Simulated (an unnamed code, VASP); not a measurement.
# Te: VASP beside the unnamed code

INCAR

```
SYSTEM = Te
ALGO = Normal
EDIFF = 1E-6
ENCUT = 520
GGA = PS
ISIF = 2
ISMEAR = 0
LASPH = .TRUE.
LCHARG = .FALSE.
LREAL = .FALSE.
LWAVE = .FALSE.
NBANDS = 9
NELM = 80
PREC = Accurate
SIGMA = 0.15
```

KPOINTS

```
k-points
0
G
  15 15 15
  0 0 0
```

Contents of POSCAR:

```
Te
1.0
    2.2907443410      1.3225618620      1.7608188168
   -2.2907443410      1.3225618620      1.7608188168
    0.0000000000     -2.6451237238      1.7608188168
Te
1
Direct
    0.5000000000      0.5000000000      0.5000000000
```

Input for the unnamed code:

```yaml
crystal:
  lattice:
    - [2.290744341, 1.322561862, 1.7608188168]
    - [-2.290744341, 1.322561862, 1.7608188168]
    - [0.0, -2.6451237238, 1.7608188168]
  atoms:
    - { symbol: Te, position: [0.5, 0.5, 0.5] }
basis:
  ecutwfc: 420
kpoints:
  mp_grid: { grid: [15, 15, 15] }
hamiltonian:
  xc: pbesol
  pseudopotentials: { kind: paw }
scf:
  occupations: { method: gaussian, width: 0.15 }
output:
  forces: true
  stress: true
  eigenvalues: true
```

Alike in both runs: task single point; functional PBEsol; k mesh 15 × 15 × 15; occupations gaussian, width 0.15 eV; no spin polarisation.

|  | VASP | unnamed code |
| --- | --- | --- |
| version | VASP 6.6.1 | unnamed code |
| potentials or method | VASP PAW PBE potentials, release 64 (Te) | scalar-relativistic, plane waves, PAW |
| plane-wave cutoff (eV) | 520 | 420 |
| valence electrons in the cell | 6 | 16 |

VASP gave:

| Item | Value |
| --- | --- |
| gap on the k mesh at the Fermi level (eV) | none |
| pressure (GPa) | -1.5 |
| traceless stress, the component that is largest in VASP (GPa) | 0.20 |

What did the unnamed code give for the same quantities?

gap on the k mesh at the Fermi level (eV): none; pressure (GPa): -1.5; traceless stress, the component that is largest in VASP (GPa): 0.21.

VASP's potentials were made for PBE, not for PBEsol. A gap of «none» marks a metal or a gap that the smearing closes. VASP's potentials hold 6 valence electrons a cell and the unnamed code's 16, so a difference there can come from the potentials and not from the codes.

Neither program's run includes spin-orbit coupling.

Cost of the runs:

- unnamed code: 12 s of wall time on 1 thread of an Arm Neoverse N1, started by `dft run input.yaml --threads 1 --pin off --max-ram 2048MiB --backend cpu --events-out ev --progress --plain --runs-dir out`.

Each time is that of a single run on a host shared with other jobs, which can slow it. A run may also have computed things that aren't shown. The unnamed code was a development build.
